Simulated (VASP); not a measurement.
A run of VASP 6.6.1 is set up as follows.

File POSCAR:

```
BaCaS2
1.0
    4.3337646520      0.0000000000      0.0000000000
    0.0000000000      4.3337646520      0.0000000000
    0.0000000000      0.0000000000      6.1186360179
Ca S Ba
1 2 1
Direct
    0.0000000000      0.0000000000      0.0000000000
    0.0000000000      0.0000000000      0.5000000000
    0.5000000000      0.5000000000      0.0000000000
    0.5000000000      0.5000000000      0.5000000000
```

The input INCAR.step1:

```
  ALGO = Normal
  EDIFF = 1E-8
  ENCUT = 500
  GGA = PE
  ISMEAR = 0
  LASPH = True
  LCHARG = False
  LREAL = False
  LWAVE = True
  NELM = 100
  PREC = Accurate
  SIGMA = 0.01
```

INCAR.step2

```
  ALGO = Exact
  EDIFF = 1E-8
  ENCUT = 500
  GGA = PE
  ISMEAR = 0
  ISTART = 1
  LASPH = True
  LCHARG = False
  LOPTICS = True
  LREAL = False
  LWAVE = True
  NBANDS = 495
  NELM = 1
  PREC = Accurate
  SIGMA = 0.01
```

The input INCAR.step3:

```
  ALGO = EVGW0
  EDIFF = 1E-8
  ENCUT = 500
  ENCUTGW = 150.0
  GGA = PE
  ISMEAR = 0
  ISTART = 1
  LASPH = True
  LCHARG = False
  LREAL = False
  LWAVE = False
  NBANDS = 495
  NBANDSGW = 24
  NELMGW = 1
  NOMEGA = 48
  PREC = Accurate
  PRECFOCK = Fast
  SIGMA = 0.01
```

KPOINTS

```
k-points
0
Gamma
  4 4 2
```

Potentials or basis: VASP PAW PBE potentials, release 64 (Ca_sv_GW, S_GW, Ba_sv_GW).

The run is started by

```bash
$ cat potpaw_PBE.64/Ca_sv_GW/POTCAR potpaw_PBE.64/S_GW/POTCAR potpaw_PBE.64/Ba_sv_GW/POTCAR > POTCAR
$ cp INCAR.step1 INCAR
$ mpirun -np 1 vasp_std > vasp.out
$ cp INCAR.step2 INCAR
$ mpirun -np 1 vasp_std > vasp.out
$ cp INCAR.step3 INCAR
$ mpirun -np 1 vasp_std > vasp.out
```

(1) What does it give for the quasiparticle gap?

(2) Predict the least direct quasiparticle gap.

(3) Estimate the least direct gap of the starting levels on the mesh.

## Answers

(1) 3.77 eV.

(2) 3.77 eV.

(3) 2.22 eV.

Caveat: the k points lie up to 0.51 Å⁻¹ apart; bands, screening cutoff and mesh are small and nothing is extrapolated, so the quasiparticle values aren't converged; spin-orbit coupling is left out, which moves the levels of the heavy elements.

Timing: the VASP run behind this (4 atoms in its input) took 78 min on one MPI rank of Intel Xeon 8259CL. The host was shared with other jobs, which can slow a run.
